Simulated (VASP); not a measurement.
# TiSe in VASP: a series of runs

TiSe is run at these levels: PBEsol; tasks: single point.

Program: VASP 6.6.1. These are calculated values, not measurements. Logs are shortened: lines on timing, memory, paths and dates and some standing lists are left out, and cuts for length are marked.

## (1) The cell of the first run

Symmetry: P6_3/mmc, No. 194, hexagonal system. Conventional cell: a = 3.436 Å, b = 3.436 Å, c = 6.005 Å, α = 90.00°, β = 90.00°, γ = 120.00°. Ti (site symmetry -3m) has 6 Se at 2.49 Å and 2 Ti at 3.00 Å within 3.3 Å. Within 3.3 Å of Se (site symmetry -6m2) lie 6 Ti at 2.49 Å.

## (2) Single point, PBEsol

INCAR

```
SYSTEM = TiSe
PREC = Accurate
ENCUT = 520
EDIFF = 1E-6
ISMEAR = 0
SIGMA = 0.05
LREAL = .False.
LASPH = .True.
NELM = 80
ALGO = Normal
ISIF = 2
LWAVE = .False.
LCHARG = .False.
GGA = PS
NBANDS = 26
```

KPOINTS

```
regular mesh
0
Gamma
  9 9 6
  0 0 0
```

POSCAR

```
TiSe
1.0
    3.4361767198      0.0000000000      0.0000000000
   -1.7180883599      2.9758163313      0.0000000000
    0.0000000000      0.0000000000      6.0053439722
Ti Se
2 2
Direct
    0.0000000000      0.0000000000      0.0000000000
    0.0000000000      0.0000000000      0.5000000000
    0.3333333333      0.6666666667      0.2500000000
    0.6666666667      0.3333333333      0.7500000000
```

Potentials or basis: VASP PAW PBE potentials, release 64 (Ti_sv, Se).

The run is started by

```console
cat potpaw_PBE.64/Ti_sv/POTCAR potpaw_PBE.64/Se/POTCAR > POTCAR
mpirun -np 1 vasp_std > vasp.out
```

OUTCAR:

```text
SYSTEM = TiSe
   PREC = Accurate
   ENCUT = 520
   EDIFF = 1E-6
   ISMEAR = 0
   LREAL = .False.
   LASPH = .True.
   NELM = 80
   ISIF = 2
   GGA = PS

 ion  position               nearest neighbor table
   1  0.000  0.000  0.000-   3 2.49   4 2.49   4 2.49   3 2.49   4 2.49   3 2.49
   2  0.000  0.000  0.500-   3 2.49   4 2.49   4 2.49   3 2.49   4 2.49   3 2.49
   3  0.333  0.667  0.250-   1 2.49   2 2.49   1 2.49   2 2.49   1 2.49   2 2.49
   4  0.667  0.333  0.750-   1 2.49   2 2.49   1 2.49   2 2.49   1 2.49   2 2.49

  LATTYP: Found a hexagonal cell.
 ALAT       =     3.4361767198
 C/A-ratio  =     1.7476819331

  Lattice vectors:

 A1 = (   3.4361767198,   0.0000000000,   0.0000000000)
 A2 = (  -1.7180883599,   2.9758163313,   0.0000000000)
 A3 = (   0.0000000000,   0.0000000000,   6.0053439722)

Analysis of symmetry for initial positions (statically):
=====================================================================
 Subroutine PRICEL returns:
 Original cell was already a primitive cell.

 Routine SETGRP: Setting up the symmetry group for a
 hexagonal supercell.

 Subroutine GETGRP returns: Found 24 space group operations
 (whereof 12 operations were pure point group operations)
 out of a pool of 24 trial point group operations.

The static configuration has the point symmetry D_3d.
 The point group associated with its full space group is D_6h.

Analysis of symmetry for dynamics (positions and initial velocities):
=====================================================================
 Subroutine PRICEL returns:
 Original cell was already a primitive cell.

 Routine SETGRP: Setting up the symmetry group for a
 hexagonal supercell.

 Subroutine GETGRP returns: Found 24 space group operations
 (whereof 12 operations were pure point group operations)
 out of a pool of 24 trial point group operations.

The dynamic configuration has the point symmetry D_3d.
 The point group associated with its full space group is D_6h.

 Subroutine INISYM returns: Found 24 space group operations
 (whereof 12 operations are pure point group operations),
 and found     1 'primitive' translations

----------------------------------------------------------------------------------------

                                     Primitive cell

[... 86 lines left out ...]
   ISTART =      0    job   : 0-new  1-cont  2-samecut
   ICHARG =      2    charge: 1-file 2-atom 10-const
   ISPIN  =      1    spin polarized calculation?
   LNONCOLLINEAR =      F non collinear calculations
   LSORBIT =      F    spin-orbit coupling
   LASPH  =      T    aspherical Exc in radial PAW
   ENCUT  =  520.0 eV  38.22 Ry    6.18 a.u.   6.39  6.39 11.17*2*pi/ulx,y,z
   NELM   =     80;   NELMIN=  2; NELMDL= -5     # of ELM steps
   EDIFF  = 0.1E-05   stopping-criterion for ELM
   LREAL  =      F    real-space projection
   EDIFFG = 0.1E-04   stopping-criterion for IOM
   NSW    =      0    number of steps for IOM
   IBRION =     -1    ionic relax: 0-MD 1-quasi-New 2-CG
   NFREE  =      0    steps in history (QN), initial steepest desc. (CG)
   ISIF   =      2    stress and relaxation
   ISYM   =      2    0-nonsym 1-usesym 2-fastsym
   POTIM  = 0.5000    time-step for ionic-motion
   TEBEG  =    0.0;   TEEND  =   0.0 temperature during run
   PSTRESS=    0.0 pullay stress
   NELECT =      36.0000    total number of electrons
   NUPDOWN=      -1.0000    fix difference up-down
   EMIN   =  10.00;   EMAX   =-10.00  energy-range for DOS
   EFERMI =   0.00;   METHOD = LEGACY
   ISMEAR =     0;   SIGMA  =   0.05  broadening in eV -4-tet -1-fermi 0-gaus
   EFERMI_NEDOS =   21; number of points for ismear=-14 and -15
   IALGO  =     38    algorithm
   IMIX   =      4    mixing-type and parameters
     AMIX     =   0.40;   BMIX     =  1.00
     AMIX_MAG =   1.60;   BMIX_MAG =  1.00
  volume/ion in A,a.u.               =      15.35       103.60
  Fermi-wavevector in a.u.,A,eV,Ry     =   1.370153  2.589214 25.542490  1.877320
  Thomas-Fermi vector in A             =   2.495965
   LORBIT       =      0    0 simple, 1 ext, 2 COOP (PROOUT), +10 PAW based schemes
   GGA     = PS    functional components
   LHFCALC =     F    Hartree Fock is set to
   AEXX    =    0.0000 exact exchange contribution
   IVDW    =     0    specifies the selected vdW correction
   LEPSILON=     F    determine dielectric tensor
   LRPA    =     F    only Hartree local field effects (RPA)
 non-spin polarized calculation
 Gauss-broadening in eV      SIGMA  =   0.05
  energy-cutoff  :      520.00
  volume of cell :       61.41
 maximum number of plane-waves:      1674
 NGX is ok and might be reduce to    28
   NGX = 13   NGY = 13   NGZ = 23

 number of electron      35.9999990 magnetization

 Free energy of the ion-electron system (eV)
  ---------------------------------------------------
  ext. energy  EPLUGINS =         0.00000000
  ---------------------------------------------------
  free energy    TOTEN  =       -28.62706225 eV

  energy without entropy =      -28.62272940  energy(sigma->0) =      -28.62489583

 E-fermi :   9.9441     XC(G=0): -11.9893

 val. band max:        9.9405671736   @ k =   0.3333   0.0000   0.0000
 cond. band min:       9.9579148414   @ k =   0.2222   0.0000   0.1667
 fundamental gap:      0.0173476677
 Fermi energy:         9.9441291595

 k-point     1 :       0.0000    0.0000    0.0000
  band No.  band energies     occupation
      1     -47.0127      2.00000
      2     -46.9788      2.00000
      3     -23.6102      2.00000
      4     -23.4354      2.00000
      5     -23.4354      2.00000
      6     -23.3979      2.00000
[... 685 lines left out ...]
     25      13.3806      0.00000
     26      13.3806      0.00000

 [... further k-points ...]
[... 5 lines left out ...]
  --------------------------------------------------------------------------------------
  -------------------------------------------------------------------------------------
  Total        3.9464194      3.9464194     10.2305108      0.0000000     -0.0000000      0.0000000
  in kB      102.9661141    102.9661141    266.9244754      0.0000000     -0.0000000      0.0000000
  external PRESSURE =     157.6189012 kB  Pullay stress =       0.0000000 kB

 VOLUME and BASIS-vectors are now :
 -----------------------------------------------------------------------------
  energy-cutoff  :      520.00
  volume of cell :       61.41
      direct lattice vectors                 reciprocal lattice vectors
     3.436176720  0.000000000  0.000000000     0.291021121  0.168021122  0.000000000
    -1.718088360  2.975816331  0.000000000     0.000000000  0.336042245  0.000000000
     0.000000000  0.000000000  6.005343972     0.000000000  0.000000000  0.166518355

 POSITION                                       TOTAL-FORCE (eV/Angst)
 -----------------------------------------------------------------------------------
      0.00000      0.00000      0.00000        -0.000000      0.000000      0.000000
      0.00000      0.00000      3.00267        -0.000000      0.000000      0.000000
     -0.00000      1.98388      1.50134        -0.000000      0.000000     -0.000000
      1.71809      0.99194      4.50401         0.000000     -0.000000      0.000000
 -----------------------------------------------------------------------------------
    total drift:                               -0.000000      0.000000      0.000000

  FREE ENERGIE OF THE ION-ELECTRON SYSTEM (eV)
  ---------------------------------------------------
  free  energy   TOTEN  =       -28.6270622454 eV

  energy  without entropy=      -28.6227294050  energy(sigma->0) =      -28.62489583
```

stdout:

```text
POSCAR found type information on POSCAR TiSe
 POSCAR found :  2 types and       4 ions
 scaLAPACK will be used
 -----------------------------------------------------------------------------
|                                                                             |
|                                                                             |
|     You enforced a specific xc type in the INCAR file but a different       |
|     I HOPE YOU KNOW WHAT YOU ARE DOING!                                     |
|                                                                             |
 -----------------------------------------------------------------------------

 LDA part: xc-table for (Slater+PW92), standard interpolation
 POSCAR, INCAR and KPOINTS ok, starting setup
 FFT: planning ... GRIDC
 FFT: planning ... GRID_SOFT
 FFT: planning ... GRID
 WAVECAR not read
 entering main loop
```

Run time: 84 s. Hardware: 1 thread of Intel Xeon Platinum 8259CL at 2.50GHz (Skylake/Cascade Lake), shared host; peak memory 0.22 GiB.

What came out:

| Quantity | Value |
| --- | --- |
| Free energy | -28.6271 eV |
| Pressure | 15.8 GPa |
| Band gap on the k mesh | zero (bands 18 and 19 overlap by 0.95 eV) |

Levels at points of the mesh, in eV from the Fermi level:
```csv
k point,band 16,band 17,band 18,band 19,band 20,band 21
"(0.00, 0.00, 0.00)",-1.48,-1.48,-0.58,-0.58,-0.53,-0.53
"(0.00, 0.00, 0.50)",-3.59,0.08,0.08,0.08,0.08,0.21
```

Caveat: the cell stands under pressure; the PAW data sets were made with another functional, which shifts forces and pressure a little.

## (3) Single point, PBEsol

This run uses another cell than the first one, of 17.06 Å³/atom.

INCAR

```
SYSTEM = TiSe
PREC = Accurate
ENCUT = 520
EDIFF = 1E-7
ISMEAR = 0
SIGMA = 0.05
LREAL = .FALSE.
LASPH = .TRUE.
NELM = 100
ALGO = Normal
ISIF = 2
LWAVE = .FALSE.
LCHARG = .FALSE.
GGA = PS
NBANDS = 26
```

KPOINTS

```
regular mesh
0
G
  9 9 6
  0 0 0
```

POSCAR

```
TiSe
1.0
    3.5590000000      0.0000000000      0.0000000000
   -1.7795000000      3.0821844121      0.0000000000
    0.0000000000      0.0000000000      6.2200000000
Ti Se
2 2
Direct
    0.0000000000      0.0000000000      0.0000000000
    0.0000000000      0.0000000000      0.5000000000
    0.3333333333      0.6666666667      0.2500000000
    0.6666666667      0.3333333333      0.7500000000
```

Potentials or basis: VASP PAW PBE potentials, release 64 (Ti_sv, Se).

The run is started by

```console
cat potpaw_PBE.64/Ti_sv/POTCAR potpaw_PBE.64/Se/POTCAR > POTCAR
mpirun -np 1 vasp_std > vasp.out
```

Run time: 1.7 min. Hardware: 1 thread of Intel Xeon Platinum 8259CL at 2.50GHz (Skylake/Cascade Lake), shared host; peak memory 0.23 GiB.

Results (log left out):

| Item | Value |
| --- | --- |
| Free energy | -28.9244 eV |
| Pressure | -0.4 GPa |
| Band gap on the k mesh | zero (bands 18 and 19 overlap by 0.81 eV) |

Stress tensor (GPa, compression positive):
```
-3.85  0.00  0.00
 0.00 -3.85  0.00
 0.00  0.00  6.43
```

Levels at points of the mesh, in eV from the Fermi level:
```tsv
k point	band 14	band 15	band 16	band 17	band 18	band 19	band 20	band 21	band 22	band 23
(0.00, 0.00, 0.00)	-2.31	-1.91	-1.66	-1.66	-0.47	-0.47	-0.44	-0.44	1.17	1.17
(0.00, 0.00, 0.50)	-3.40	-3.40	-3.40	0.08	0.08	0.08	0.08	0.11	0.11	2.34
```

Caveat: the PAW data sets were made with another functional, which shifts forces and pressure a little.

## (4) Single point, PBEsol

This run uses another cell than the first one, of 17.06 Å³/atom.

INCAR

```
PREC     = Accurate       # precision mode
ENCUT    = 520            # plane-wave cutoff, eV
EDIFF    = 1E-7           # SCF threshold, eV
ISMEAR   = 0              # smearing method
SIGMA    = 0.05           # smearing width, eV
LREAL    = False          # projectors in reciprocal space
LASPH    = True           # aspherical terms in the spheres
NELM     = 80             # most SCF steps
ALGO     = Normal         # electronic algorithm
ISIF     = 2              # what is computed and relaxed
LWAVE    = False          # write WAVECAR
LCHARG   = False          # write CHGCAR
GGA      = PS             # functional
NBANDS   = 26             # bands
```

KPOINTS

```
Automatic mesh
0
Gamma
  9 9 6
```

POSCAR, as its differences from that of step 3:

```diff
@@ -10,3 +10,3 @@
     0.0000000000      0.0000000000      0.5000000000
-    0.3333333333      0.6666666667      0.2500000000
+    0.3643925063      0.6899741144      0.2513401823
     0.6666666667      0.3333333333      0.7500000000
```

The run is started by

```console
cat potpaw_PBE.64/Ti_sv/POTCAR potpaw_PBE.64/Se/POTCAR > POTCAR
mpirun -np 1 vasp_std > vasp.out
```

Run time: 7.2 min. Hardware: 1 thread of Intel Xeon Platinum 8259CL at 2.50GHz (Skylake/Cascade Lake), shared host; peak memory 0.47 GiB.

It converged, with:

| Quantity | Value |
| --- | --- |
| Free energy | -28.8844 eV |
| Pressure | -0.2 GPa |
| Largest force | 0.824 eV/Å |
| Band gap on the k mesh | zero (bands 18 and 19 overlap by 0.73 eV) |

Forces on the atoms (eV/Å):
```
Ti   0.254  0.217 -0.020
Ti   0.270  0.232  0.070
Se  -0.615 -0.541 -0.084
Se   0.091  0.092  0.034
```

Stress tensor (GPa, compression positive):
```
-2.56  1.13  0.05
 1.13 -4.73  0.05
 0.05  0.05  6.79
```

Levels at points of the mesh, in eV from the Fermi level:
```tsv
k point	band 14	band 15	band 16	band 17	band 18	band 19	band 20	band 21	band 22	band 23
(0.00, 0.00, 0.00)	-2.33	-1.98	-1.68	-1.62	-0.44	-0.43	-0.43	-0.41	1.14	1.19
(0.00, 0.00, 0.50)	-3.40	-3.39	-3.29	-0.02	0.07	0.10	0.12	0.13	0.17	2.19
```

Caveat: the PAW data sets were made with another functional, which shifts forces and pressure a little.

## (5) The runs side by side

| cell | gap on the mesh (eV) | pressure (GPa) |
| --- | --- | --- |
| a = 3.436, b = 3.436, c = 6.005 Å, angles 90.0, 90.0, 120.0°, 4 atoms, atomic positions A | none | 15.8 |
| a = 3.559, b = 3.559, c = 6.220 Å, angles 90.0, 90.0, 120.0°, 4 atoms, atomic positions A | none | -0.4 |
| a = 3.559, b = 3.559, c = 6.220 Å, angles 90.0, 90.0, 120.0°, 4 atoms, atomic positions B | none | -0.2 |

Alike in all rows: task single point; level PBEsol; potentials or basis VASP PAW PBE potentials, release 64 (Ti_sv, Se); no spin polarisation; k mesh 9 × 9 × 6; cutoff (eV) 520; smearing gaussian 0.05 eV.

Caveats: the PAW data sets were made with another functional, which shifts forces and pressure a little; the cell stands under pressure (at least some runs).

Total energies depend on the potentials used, so only differences within one code and one set of settings carry meaning.
